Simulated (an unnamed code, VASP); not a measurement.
## One calculation of FeBr4, two programs

The input INCAR:

```
SYSTEM = FeBr4
PREC     = Accurate       ! precision mode
ENCUT    = 600            ! plane-wave cutoff, eV
EDIFF    = 1E-6           ! SCF threshold, eV
ISMEAR   = 0              ! smearing method
SIGMA    = 0.15           ! smearing width, eV
LREAL    = .False.        ! projectors in reciprocal space
LASPH    = .True.         ! aspherical terms in the spheres
NELM     = 150            ! most SCF steps
ALGO     = Normal         ! electronic algorithm
ISIF     = 3              ! what is computed and relaxed
LWAVE    = .False.        ! write WAVECAR
LCHARG   = .False.        ! write CHGCAR
ISPIN    = 2              ! spin polarisation
MAGMOM   = 4 0 0 0 0      ! initial moments
LORBIT   = 11             ! projections on sites
LMAXMIX  = 4              ! l up to which the mixer works
GGA      = PE             ! functional
IBRION   = 2              ! ionic algorithm
NSW      = 36             ! ionic steps
EDIFFG   = -0.08          ! ionic threshold
```

KPOINTS

```
regular mesh
0
Gamma
  3 3 3
  0 0 0
```

The input POSCAR:

```
FeBr4
1.0
   -3.2850000000      3.2850000000      3.2850000000
    3.2850000000     -3.2850000000      3.2850000000
    3.2850000000      3.2850000000     -3.2850000000
Fe Br
1 4
Direct
    0.0000000000      0.0000000000      0.0000000000
    0.5980000000      0.0000000000      0.0000000000
    0.0000000000      0.0000000000      0.5980000000
    0.0000000000      0.5980000000      0.0000000000
    0.4020000000      0.4020000000      0.4020000000
```

Input for the unnamed code:

```yaml
crystal:
  lattice:
    - [-3.285, 3.285, 3.285]
    - [3.285, -3.285, 3.285]
    - [3.285, 3.285, -3.285]
  atoms:
    - { symbol: Fe, position: [0.0, 0.0, 0.0], spin: 4.0 }
    - { symbol: Br, position: [0.598, 0.0, 0.0] }
    - { symbol: Br, position: [0.0, 0.0, 0.598] }
    - { symbol: Br, position: [0.0, 0.598, 0.0] }
    - { symbol: Br, position: [0.402, 0.402, 0.402] }
basis:
  ecutwfc: 420
kpoints:
  mp_grid: { grid: [3, 3, 3] }
hamiltonian:
  xc: pbe
scf:
  occupations: { method: gaussian, width: 0.15 }
  lower_state_search: "off"
output:
  forces: true
  stress: true
  eigenvalues: true
  populations: true
magnetization:
  spin_polarized: true
relax:
  adjacent_minimum: "off"
  f_tol: 0.08
  max_steps: 16
  cell: { stress_tol: 0.8 }
```

Alike in both runs: task relaxation of cell and atoms; functional PBE; k mesh 3 × 3 × 3; occupations gaussian, width 0.15 eV; collinear spin.

|  | VASP | unnamed code |
| --- | --- | --- |
| version | VASP 6.6.1 | unnamed code |
| potentials or method | VASP PAW PBE potentials, release 64 (Fe, Br), cutoff 600 eV | scalar-relativistic, plane waves, PAW |
| valence electrons in the cell | 36 | 44 |

```csv
,VASP,unnamed code,unnamed code less VASP
"gap on the k mesh at the Fermi level, each at its own relaxed structure (eV)",none,none,-
net moment per atom (μB),0.80,0.80,0.000
size of the moment on the site where the two differ most (μB),3.13,3.08,-0.047
relaxed volume (Å³/atom),43.47,38.48,-4.990
relaxed length of the cell vector where the two differ most in proportion (Å),6.560,6.299,-0.2613
```

Site moments also hang on the region over which each program counts them. A gap of «none» marks a metal or a gap that the smearing closes. One of these differences is far larger than is usual between the two programs; its cause wasn't traced. VASP's potentials hold 36 valence electrons a cell and the unnamed code's 44, so a difference there can come from the potentials and not from the codes.

The k mesh is coarse, so the values compare programs but aren't converged. Noted on VASP's run: the volume moved by over 15 %.

Time and hardware:

- unnamed code: 21 s of wall time on 1 thread of an Arm Neoverse V2, started by `dft run input.yaml --threads 1 --pin off --max-ram 2560MiB --backend cpu --events-out ev --progress --plain --runs-dir out`.

Each time is that of a single run on a shared host, so it is rough. The unnamed code's time covers its whole relaxation, of 5 steps. The unnamed code was a development build. These times show the scale of the cost.
